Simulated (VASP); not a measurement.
# Mo (Im-3m) in VASP: relaxation of cell and atoms with PBE

Aim: the relaxation of cell and atoms of Mo with PBE.

All numbers are computed with VASP 6.6.1; they aren't measurements. Logs are shortened: lines on timing, memory, paths and dates and some standing lists are left out, and cuts for length are marked.

**1. The cell of the first run**

It takes space group Im-3m (No. 229, cubic). Conventional cell: a = 3.163 Å, b = 3.163 Å, c = 3.163 Å, α = 90.00°, β = 90.00°, γ = 90.00°. Within 3.6 Å of Mo (site symmetry m-3m) lie 14 Mo at 2.74 to 3.16 Å.

**2. Relaxation of cell and atoms, PBE**

INCAR

```
PREC = Accurate
ENCUT = 500
EDIFF = 1E-7
ISMEAR = 0
SIGMA = 0.1
LREAL = False
LASPH = True
NELM = 120
ALGO = Normal
ISIF = 3
LWAVE = False
LCHARG = False
GGA = PE
IBRION = 2
NSW = 100
EDIFFG = -0.002
GGA_COMPAT = False
NELMIN = 4
```

KPOINTS

```
Automatic mesh
0
Gamma
  18 18 18
```

POSCAR

```
Mo
1.0
   -1.5816435599      1.5816435599      1.5816435599
    1.5816435599     -1.5816435599      1.5816435599
    1.5816435599      1.5816435599     -1.5816435599
Mo
1
Direct
    0.0000000000      0.0000000000      0.0000000000
```

Potentials or basis: VASP PAW PBE potentials, release 64 (Mo_sv).

Started as:

```console
> cat potpaw_PBE.64/Mo_sv/POTCAR > POTCAR
> mpirun -np 1 vasp_std > vasp.out
```

OUTCAR:

```text
PREC = Accurate
   ENCUT = 500
   EDIFF = 1E-7
   ISMEAR = 0
   LREAL = False
   LASPH = True
   NELM = 120
   ISIF = 3
   GGA = PE
   IBRION = 2
   NSW = 100
   EDIFFG = -0.002
   NELMIN = 4

 ion  position               nearest neighbor table
   1  0.000  0.000  0.000-

  LATTYP: Found a body centered cubic cell.
 ALAT       =     3.1632871198

  Lattice vectors:

 A1 = (  -1.5816435599,   1.5816435599,   1.5816435599)
 A2 = (   1.5816435599,  -1.5816435599,   1.5816435599)
 A3 = (   1.5816435599,   1.5816435599,  -1.5816435599)

Analysis of symmetry for initial positions (statically):
=====================================================================
 Subroutine PRICEL returns:
 Original cell was already a primitive cell.

 Routine SETGRP: Setting up the symmetry group for a
 body centered cubic supercell.

 Subroutine GETGRP returns: Found 48 space group operations
 (whereof 48 operations were pure point group operations)
 out of a pool of 48 trial point group operations.

The static configuration has the point symmetry O_h .

Analysis of symmetry for dynamics (positions and initial velocities):
=====================================================================
 Subroutine PRICEL returns:
 Original cell was already a primitive cell.

 Routine SETGRP: Setting up the symmetry group for a
 body centered cubic supercell.

 Subroutine GETGRP returns: Found 48 space group operations
 (whereof 48 operations were pure point group operations)
 out of a pool of 48 trial point group operations.

The dynamic configuration has the point symmetry O_h .

 Subroutine INISYM returns: Found 48 space group operations
 (whereof 48 operations are pure point group operations),
 and found     1 'primitive' translations

----------------------------------------------------------------------------------------

                                     Primitive cell

  volume of cell :      15.8265

  direct lattice vectors                    reciprocal lattice vectors
    -1.581643560  1.581643560  1.581643560     0.000000000  0.316126852  0.316126852
     1.581643560 -1.581643560  1.581643560     0.316126852  0.000000000  0.316126852
     1.581643560  1.581643560 -1.581643560     0.316126852  0.316126852  0.000000000

  length of vectors
     2.739487005  2.739487005  2.739487005     0.447070882  0.447070882  0.447070882

  position of ions in fractional coordinates (direct lattice)
[... 96 lines left out ...]
     AMIX     =   0.40;   BMIX     =  1.00
     AMIX_MAG =   1.60;   BMIX_MAG =  1.00
  volume/ion in A,a.u.               =      15.83       106.80
  Fermi-wavevector in a.u.,A,eV,Ry     =   1.571528  2.969758 33.602328  2.469701
  Thomas-Fermi vector in A             =   2.673099
   LORBIT       =      0    0 simple, 1 ext, 2 COOP (PROOUT), +10 PAW based schemes
   GGA     = PE    functional components
   LHFCALC =     F    Hartree Fock is set to
   AEXX    =    0.0000 exact exchange contribution
   IVDW    =     0    specifies the selected vdW correction
   LEPSILON=     F    determine dielectric tensor
   LRPA    =     F    only Hartree local field effects (RPA)
 conjugate gradient relaxation of ions
 non-spin polarized calculation
 Gauss-broadening in eV      SIGMA  =   0.10
  energy-cutoff  :      500.00
  volume of cell :       15.83
 maximum number of plane-waves:       418
   NGX =  9   NGY =  9   NGZ =  9

--------------------------------------- Ionic step        1  -------------------------------------------

 number of electron      14.0000004 magnetization

 Free energy of the ion-electron system (eV)
  ---------------------------------------------------
  ext. energy  EPLUGINS =         0.00000000
  ---------------------------------------------------
  free energy    TOTEN  =       -10.93500417 eV

  energy without entropy =      -10.93231831  energy(sigma->0) =      -10.93366124

------------------------ aborting loop because EDIFF is reached ----------------------------------------

  FORCE on cell =-STRESS in cart. coord.  units (eV):
  Direction    XX          YY          ZZ          XY          YZ          ZX
  --------------------------------------------------------------------------------------
  -------------------------------------------------------------------------------------
  Total       -0.0173722     -0.0173722     -0.0173722      0.0000000      0.0000000      0.0000000
  in kB       -1.7586518     -1.7586518     -1.7586518      0.0000000      0.0000000      0.0000000
  external PRESSURE =      -1.7586518 kB  Pullay stress =       0.0000000 kB
[... 57 lines left out ...]
--------------------------------------- Ionic step        3  -------------------------------------------

 number of electron      14.0000004 magnetization

 Free energy of the ion-electron system (eV)
  ---------------------------------------------------
  ext. energy  EPLUGINS =         0.00000000
  ---------------------------------------------------
  free energy    TOTEN  =       -10.93501045 eV

  energy without entropy =      -10.93233340  energy(sigma->0) =      -10.93367192

 E-fermi :  12.4234     XC(G=0): -13.3247

 val. band max:       12.4016175425   @ k =   0.3889   0.1111   0.0000
 cond. band min:      12.4277649172   @ k =  -0.3889   0.4444   0.2778
 fundamental gap:      0.0261473747
 Fermi energy:        12.4234107973

 k-point     1 :       0.0000    0.0000    0.0000
  band No.  band energies     occupation
      1     -48.8732      2.00000
      2     -22.1661      2.00000
      3     -22.1661      2.00000
      4     -22.1661      2.00000
      5       5.2093      2.00000
      6      11.0647      2.00000
      7      11.0647      2.00000
      8      11.0647      2.00000
      9      14.0473      0.00000
     10      14.0473      0.00000
     11      27.2204      0.00000
[... 309 lines left out ...]
 k-point    24 :       0.3889    0.1111    0.0000
  band No.  band energies     occupation
      1     -48.6208      2.00000
      2     -23.4314      2.00000
      3     -22.6343      2.00000
      4     -22.2353      2.00000
      5       7.5590      2.00000
      6       9.2139      2.00000
      7      12.4016      1.24207
      8      13.9469      0.00000
      9      15.0617      0.00000
     10      17.7108      0.00000
     11      23.9630      0.00000

 [... further k-points ...]

------------------------ aborting loop because EDIFF is reached ----------------------------------------

  FORCE on cell =-STRESS in cart. coord.  units (eV):
  Direction    XX          YY          ZZ          XY          YZ          ZX
  --------------------------------------------------------------------------------------
  -------------------------------------------------------------------------------------
  Total        0.0009771      0.0009771      0.0009771     -0.0000000      0.0000000      0.0000000
  in kB        0.0989891      0.0989891      0.0989891     -0.0000000      0.0000000      0.0000000
  external PRESSURE =       0.0989891 kB  Pullay stress =       0.0000000 kB
[... 16 lines left out ...]
  FREE ENERGIE OF THE ION-ELECTRON SYSTEM (eV)
  ---------------------------------------------------
  free  energy   TOTEN  =       -10.9350104503 eV

  energy  without entropy=      -10.9323333986  energy(sigma->0) =      -10.93367192

 reached required accuracy - stopping structural energy minimisation
```

OSZICAR:

```text
N       E                     dE             d eps       ncg     rms          rms(c)
DAV:   1     0.862290380694E+02    0.86229E+02   -0.81771E+03  4349   0.127E+03
DAV:   2    -0.103336706724E+02   -0.96563E+02   -0.93251E+02  4665   0.333E+02
[... 20 lines left out ...]
   2 F= -.10934968E+02 E0= -.10933641E+02  d E =0.357484E-04
       N       E                     dE             d eps       ncg     rms          rms(c)
DAV:   1    -0.109355886233E+02   -0.62020E-03   -0.14405E-02  4464   0.171E+00    0.256E-01
DAV:   2    -0.109350492043E+02    0.53942E-03   -0.11526E-03  4437   0.428E-01    0.446E-02
DAV:   3    -0.109350098788E+02    0.39326E-04   -0.16591E-04  4632   0.160E-01    0.385E-02
DAV:   4    -0.109350105130E+02   -0.63422E-06   -0.28560E-06  4460   0.199E-02    0.185E-03
DAV:   5    -0.109350104503E+02    0.62769E-07   -0.22723E-07  4683   0.588E-03
   3 F= -.10935010E+02 E0= -.10933672E+02  d E =-.628107E-05
```

It took 59 s on 1 thread of Intel Xeon (Emerald Rapids), shared host; peak memory 0.15 GiB.

Results:

```yaml
Free_energy: -10.9350 eV
Relaxed_volume: 15.82 Å³/atom
Relaxed_cell: a = 2.739 Å, b = 2.739 Å, c = 2.739 Å, α = 109.47°, β = 109.47°, γ = 109.47°
Space_group_after_relaxing_to_0.1_Å: Im-3m (No. 229)
Energy_gained_by_relaxing: 0.0 meV/atom
Ionic_steps: 3
Pressure_after_relaxing: 0.0 GPa
Band_gap_on_the_k_mesh: zero (bands 7 and 8 overlap by 5.26 eV)
```

Final structure:
```
Mo
1.0
    -1.58127    1.58127    1.58127
     1.58127   -1.58127    1.58127
     1.58127    1.58127   -1.58127
Mo
1
Direct
  0.00000 0.00000 0.00000
```

Levels at points of the mesh, in eV from the Fermi level:
| k point | band 4 | band 5 | band 6 | band 7 | band 8 | band 9 | band 10 | band 11 |
| --- | --- | --- | --- | --- | --- | --- | --- | --- |
| (0.00, 0.00, 0.00) | -34.59 | -7.21 | -1.36 | -1.36 | -1.36 | 1.62 | 1.62 | 14.80 |
| (0.50, 0.00, 0.00) | -34.60 | -5.27 | -3.36 | 1.57 | 1.65 | 2.27 | 4.64 | 11.45 |
| (0.50, 0.50, 0.50) | -35.52 | -5.37 | -5.37 | 3.90 | 3.90 | 3.90 | 8.96 | 8.96 |

The gap in the log of VASP goes by the Fermi energy; the results here count the filled bands.